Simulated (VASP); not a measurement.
# LiNbO3 (R-3c) in VASP: notebook, part 2 of 2

VASP 6.6.1.

### Step 4. Single point, PBE

Contents of INCAR:

```
PREC = Accurate
ENCUT = 520
EDIFF = 1E-6
ISMEAR = 0
SIGMA = 0.05
LREAL = F
LASPH = T
NELM = 60
ALGO = Normal
ISIF = 2
LWAVE = F
LCHARG = T
GGA = PE
LELF = T
LVHAR = T
NBANDS = 45
```

Contents of KPOINTS:

```
regular mesh
0
Gamma
  6 6 6
```

Contents of POSCAR:

```
LiNbO3
1.0
    2.4575426624      1.4188629177      5.1927876456
   -2.4575426624      1.4188629177      5.1927876456
    0.0000000000     -2.8377258353      5.1927876456
Li Nb O
2 2 6
Direct
    0.2500000000      0.2500000000      0.2500000000
    0.7500000000      0.7500000000      0.7500000000
    0.0000000000      0.0000000000      0.0000000000
    0.5000000000      0.5000000000      0.5000000000
    0.1494812620      0.3505187380      0.7500000000
    0.7500000000      0.1494812620      0.3505187380
    0.3505187380      0.7500000000      0.1494812620
    0.8505187380      0.6494812620      0.2500000000
    0.2500000000      0.8505187380      0.6494812620
    0.6494812620      0.2500000000      0.8505187380
```

Started as:

```console
> cat potpaw_PBE.64/Li_sv/POTCAR potpaw_PBE.64/Nb_sv/POTCAR potpaw_PBE.64/O/POTCAR > POTCAR
> mpirun -np 1 vasp_std > vasp.out
```

Wall time 6.7 min (1 thread of Oxide Virtual Turin-like, shared host); peak memory 0.34 GiB.

It converged, with:

| Item | Value |
| --- | --- |
| Free energy | -78.1512 eV |
| Largest force | 0.867 eV/Å |
| Band gap on the k mesh | 1.76 eV (least direct gap 1.91 eV) |

Forces on the atoms (eV/Å):
```
Li   0.000  0.000  0.000
Li   0.000  0.000  0.000
Nb   0.000  0.000  0.000
Nb   0.000  0.000  0.000
O   -0.867  0.000  0.000
O    0.433 -0.751  0.000
O    0.433  0.751  0.000
O    0.867  0.000  0.000
O   -0.433  0.751  0.000
O   -0.433 -0.751  0.000
```

Levels at points of the mesh, in eV from the valence-band top:
| k point | band 32 | band 33 | band 34 | band 35 | band 36 | band 37 |
| --- | --- | --- | --- | --- | --- | --- |
| (0.00, 0.00, 0.00) | -0.08 | -0.04 | -0.04 | 1.86 | 1.86 | 2.51 |
| (0.50, 0.00, 0.00) | -0.78 | -0.26 | -0.26 | 3.42 | 3.42 | 3.59 |
| (0.50, 0.50, 0.00) | -1.03 | -0.28 | -0.16 | 1.76 | 3.35 | 3.64 |
| (0.50, 0.50, 0.50) | -0.13 | -0.13 | -0.13 | 3.81 | 3.81 | 3.81 |

### Step 5. Single point, PBE

Contents of INCAR:

```
SYSTEM = LiNbO3
PREC     = Accurate       ! precision mode
ENCUT    = 520            ! plane-wave cutoff, eV
EDIFF    = 1E-6           ! SCF threshold, eV
ISMEAR   = 0              ! smearing method
SIGMA    = 0.05           ! smearing width, eV
LREAL    = .False.        ! projectors in reciprocal space
LASPH    = .True.         ! aspherical terms in the spheres
NELM     = 80             ! most SCF steps
ALGO     = Normal         ! electronic algorithm
ISIF     = 2              ! what is computed and relaxed
LWAVE    = .False.        ! write WAVECAR
LCHARG   = .False.        ! write CHGCAR
GGA      = PE             ! functional
NBANDS   = 45             ! bands
```

Contents of KPOINTS:

```
Automatic mesh
0
Gamma
  6 6 6
  0 0 0
```

Contents of POSCAR:

```
LiNbO3
1.0
    2.7391116143      1.5814268279      4.1800669308
   -2.7391116143      1.5814268279      4.1800669308
    0.0000000000     -3.1628536556      4.1800669309
Li Nb O
2 2 6
Direct
    0.2500000000      0.2500000000      0.2500000000
    0.7500000000      0.7500000000      0.7500000000
    0.0000000000      0.0000000000      0.0000000000
    0.5000000000      0.5000000000      0.5000000000
    0.1016165405      0.3983834595      0.7500000000
    0.7500000000      0.1016165405      0.3983834595
    0.3983834595      0.7500000000      0.1016165405
    0.8983834595      0.6016165405      0.2500000000
    0.2500000000      0.8983834595      0.6016165405
    0.6016165405      0.2500000000      0.8983834595
```

Started as:

```console
> cat potpaw_PBE.64/Li_sv/POTCAR potpaw_PBE.64/Nb_sv/POTCAR potpaw_PBE.64/O/POTCAR > POTCAR
> mpirun -np 1 vasp_std > vasp.out
```

Wall time 5.1 min (1 thread of Oxide Virtual Turin-like, shared host); peak memory 0.27 GiB.

It converged, with:

```
Free energy            : -78.1209 eV
Largest force          : 1.632 eV/Å
Band gap on the k mesh : 1.49 eV
```

Forces in eV/Å, atoms in the order of the input:
```
Li   0.000  0.000  0.000
Li   0.000  0.000  0.000
Nb   0.000  0.000  0.000
Nb   0.000  0.000  0.000
O    1.632  0.000  0.000
O   -0.816  1.413  0.000
O   -0.816 -1.413  0.000
O   -1.632  0.000  0.000
O    0.816 -1.413  0.000
O    0.816  1.413  0.000
```

Levels at points of the mesh, in eV from the valence-band top:
| k point | band 30 | band 31 | band 32 | band 33 | band 34 | band 35 | band 36 | band 37 | band 38 | band 39 |
| --- | --- | --- | --- | --- | --- | --- | --- | --- | --- | --- |
| (0.00, 0.00, 0.00) | -0.85 | -0.85 | -0.35 | -0.35 | 0.00 | 1.49 | 1.99 | 1.99 | 3.34 | 3.34 |
| (0.50, 0.00, 0.00) | -1.03 | -0.60 | -0.60 | -0.46 | -0.46 | 2.97 | 2.97 | 3.18 | 3.18 | 3.21 |
| (0.50, 0.50, 0.00) | -1.62 | -1.35 | -1.07 | -1.02 | -0.30 | 1.75 | 2.16 | 2.56 | 3.40 | 3.79 |
| (0.50, 0.50, 0.50) | -1.02 | -0.88 | -0.88 | -0.88 | -0.88 | 2.51 | 2.51 | 3.29 | 3.29 | 3.29 |

Caveat: forces of over 1 eV/Å act on the atoms, so gaps and moduli don't describe the material at rest. A k mesh can miss the band edges.

### Step 6. Single point, PBE

Contents of INCAR:

```
SYSTEM = LiNbO3
PREC = Accurate ; ENCUT = 520
EDIFF = 1E-6 ; ISMEAR = 0
SIGMA = 0.05 ; LREAL = .FALSE.
LASPH = .TRUE. ; NELM = 100
ALGO = Normal ; ISIF = 2
LWAVE = .FALSE. ; LCHARG = .TRUE.
GGA = PE ; LELF = .TRUE.
LVHAR = .TRUE. ; NBANDS = 45
```

Contents of KPOINTS:

```
Automatic mesh
0
G
  6 6 6
  0 0 0
```

Contents of POSCAR:

```
LiNbO3
1.0
    2.7391116143      1.5814268279      4.1800669308
   -2.7391116143      1.5814268279      4.1800669308
    0.0000000000     -3.1628536556      4.1800669309
Li Nb O
2 2 6
Direct
    0.2500000000      0.2500000000      0.2500000000
    0.7500000000      0.7500000000      0.7500000000
    0.0000000000      0.0000000000      0.0000000000
    0.5000000000      0.5000000000      0.5000000000
    0.1399083177      0.3600916823      0.7500000000
    0.7500000000      0.1399083177      0.3600916823
    0.3600916823      0.7500000000      0.1399083177
    0.8600916823      0.6399083177      0.2500000000
    0.2500000000      0.8600916823      0.6399083177
    0.6399083177      0.2500000000      0.8600916823
```

Potentials or basis: VASP PAW PBE potentials, release 64 (Li_sv, Nb_sv, O).

Started as:

```console
> cat potpaw_PBE.64/Li_sv/POTCAR potpaw_PBE.64/Nb_sv/POTCAR potpaw_PBE.64/O/POTCAR > POTCAR
> mpirun -np 1 vasp_std > vasp.out
```

Run time: 5.1 min. Hardware: 1 thread of Oxide Virtual Turin-like, shared host; peak memory 0.26 GiB.

It converged, with:

| Quantity | Value |
| --- | --- |
| Free energy | -79.0466 eV |
| Largest force | 0.027 eV/Å |
| Band gap on the k mesh | 2.08 eV |

Forces on the atoms (eV/Å):
```
Li   0.000  0.000  0.000
Li   0.000  0.000  0.000
Nb   0.000  0.000  0.000
Nb   0.000  0.000  0.000
O   -0.027  0.000  0.000
O    0.014 -0.024  0.000
O    0.014  0.024  0.000
O    0.027  0.000  0.000
O   -0.014  0.024  0.000
O   -0.014 -0.024  0.000
```

Levels at points of the mesh, in eV from the valence-band top:
| k point | band 31 | band 32 | band 33 | band 34 | band 35 | band 36 | band 37 | band 38 |
| --- | --- | --- | --- | --- | --- | --- | --- | --- |
| (0.00, 0.00, 0.00) | -0.36 | -0.22 | -0.22 | 0.00 | 2.08 | 2.44 | 2.44 | 4.65 |
| (0.50, 0.00, 0.00) | -0.26 | -0.26 | -0.20 | -0.20 | 3.93 | 3.93 | 4.09 | 4.09 |
| (0.50, 0.50, 0.00) | -1.03 | -0.67 | -0.38 | -0.08 | 2.28 | 3.46 | 3.82 | 4.38 |
| (0.50, 0.50, 0.50) | -0.64 | -0.64 | -0.63 | -0.63 | 3.49 | 3.49 | 4.29 | 4.29 |

 A k mesh can miss the band edges.

### Step 7. Overview

```csv
cell,gap on the mesh (eV),largest force (eV/Å)
"a = 5.635 Å, angles 53.9°, 10 atoms, atomic positions A",2.38,0.06
"a = 5.775 Å, angles 51.4°, 10 atoms, atomic positions B",2.19,0.39
"a = 5.918 Å, angles 49.1°, 10 atoms, atomic positions C",1.76,0.87
"a = 5.242 Å, angles 63.0°, 10 atoms, atomic positions D",1.49,1.63
"a = 5.242 Å, angles 63.0°, 10 atoms, atomic positions E",2.08,0.03
```

Alike in all rows: task single point; level PBE; potentials or basis VASP PAW PBE potentials, release 64 (Li_sv, Nb_sv, O); no spin polarisation; k mesh 6 × 6 × 6; cutoff (eV) 520; smearing gaussian 0.05 eV.

Caveats: forces of over 1 eV/Å act on the atoms, so gaps and moduli don't describe the material at rest (at least some runs).

Total energies depend on the potentials used, so only differences within one code and one set of settings carry meaning.
